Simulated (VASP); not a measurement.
Here is a VASP 6.6.1 calculation.

File INCAR:

```
SYSTEM = LiMo2
  PREC = Accurate
  ENCUT = 520
  EDIFF = 1E-6
  ISMEAR = 0
  SIGMA = 0.1
  LREAL = .False.
  LASPH = .True.
  NELM = 60
  ALGO = Fast
  ISIF = 2
  LWAVE = .False.
  LCHARG = .True.
  GGA = PE
  LELF = .True.
  LVHAR = .True.
  NBANDS = 40
```

File KPOINTS:

```
regular mesh
0
Gamma
  4 4 4
  0 0 0
```

Contents of POSCAR:

```
LiMo2
1.0
    4.9724553213      0.0000000000      0.0000000000
    0.0000000000      4.9588624897      0.0000000000
    0.0000000000      0.0000000000      4.8021003064
Li Mo
2 4
Direct
    0.0000000000      0.5000000000      0.0000000000
    0.5000000000      0.5000000000      0.0000000000
    0.7500000000      0.2561686351      0.4808685785
    0.7500000000      0.7438313649      0.4808685785
    0.2500000000      0.2561686351      0.5191314215
    0.2500000000      0.7438313649      0.5191314215
```

Potentials or basis: VASP PAW PBE potentials, release 64 (Li_sv, Mo_sv).

Command:

```sh
$ cat potpaw_PBE.64/Li_sv/POTCAR potpaw_PBE.64/Mo_sv/POTCAR > POTCAR
$ mpirun -np 1 vasp_std > vasp.out
```

Question: What does it give for the largest force?

Answer: 0.049 eV/Å.

Question: What does it give for the band gap on the k mesh?

Answer: Zero (bands 31 and 32 overlap by 1.61 eV).

Forces on the atoms (eV/Å):
```
Li   0.000  0.000  0.000
Li   0.000  0.000  0.000
Mo   0.000 -0.046  0.017
Mo   0.000  0.046  0.017
Mo   0.000 -0.046 -0.017
Mo   0.000  0.046 -0.017
```

Timing: the PBE single point behind this (6 atoms in its input) took 3 min of wall time on one MPI rank of Intel Xeon 6975P-C (Granite Rapids). The host was shared, so the time is rough.
